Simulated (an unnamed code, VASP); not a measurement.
**Two plane-wave programs on ZnS**

INCAR

```
SYSTEM = ZnS
  PREC = Accurate
  ENCUT = 500
  EDIFF = 1E-7
  ISMEAR = 0
  SIGMA = 0.02
  LREAL = .False.
  LASPH = .True.
  NELM = 120
  ALGO = Normal
  ISIF = 3
  LWAVE = .False.
  LCHARG = .False.
  GGA = PE
  IBRION = 2
  NSW = 100
  EDIFFG = -0.002
  GGA_COMPAT = .False.
  NELMIN = 4
```

The input KPOINTS:

```
Automatic mesh
0
Gamma
  10 10 10
  0 0 0
```

Contents of POSCAR:

```
ZnS
1.0
    0.0000000000      2.6850000000      2.6850000000
    2.6850000000      0.0000000000      2.6850000000
    2.6850000000      2.6850000000      0.0000000000
Zn S
1 1
Direct
    0.0000000000      0.0000000000      0.0000000000
    0.2500000000      0.2500000000      0.2500000000
```

Input for the unnamed code:

```yaml
crystal:
  lattice:
    - [0.0, 2.685, 2.685]
    - [2.685, 0.0, 2.685]
    - [2.685, 2.685, 0.0]
  atoms:
    - { symbol: Zn, position: [0.0, 0.0, 0.0] }
    - { symbol: S, position: [0.25, 0.25, 0.25] }
basis:
  ecutwfc: 420
kpoints:
  mp_grid: { grid: [10, 10, 10] }
hamiltonian:
  xc: pbe
  pseudopotentials: { kind: paw, paw: { folder: soft_1 } }
scf:
  occupations: { method: gaussian, width: 0.02 }
output:
  forces: true
  stress: true
  eigenvalues: true
relax:
  adjacent_minimum: "off"
  f_tol: 0.002
  max_steps: 80
  cell: { stress_tol: 0.02 }
```

Alike in both runs: task relaxation of cell and atoms; functional PBE; k mesh 10 × 10 × 10; occupations gaussian, width 0.02 eV; no spin polarisation.

```csv
,VASP,unnamed code
version,VASP 6.6.1,unnamed code
potentials or method,"VASP PAW PBE potentials, release 64 (Zn, S)","scalar-relativistic, plane waves, PAW"
plane-wave cutoff (eV),500,420
valence electrons in the cell,18,18
```

|  | VASP | unnamed code | unnamed code less VASP |
| --- | --- | --- | --- |
| gap on the k mesh at the Fermi level, each at its own relaxed structure (eV) | 2.01 | 2.01 | -0.001 |
| relaxed volume (Å³/atom) | 20.20 | 20.16 | -0.034 |
| relaxed length of the cell vector where the two differ most in proportion (Å) | 3.851 | 3.849 | -0.0021 |

Cost of the runs:

- unnamed code: 3.9 s of wall time on 4 threads of an Intel Xeon 6975P-C (Granite Rapids), started by `dft run input.yaml --threads 4 --pin off --max-ram 12288MiB --backend cpu --events-out ev --progress --plain --runs-dir out`.

Each run was timed once on a host shared with other jobs, which can slow it. The unnamed code's time covers its whole relaxation, of 5 steps. The unnamed code was a development build. These times show the scale of the cost.
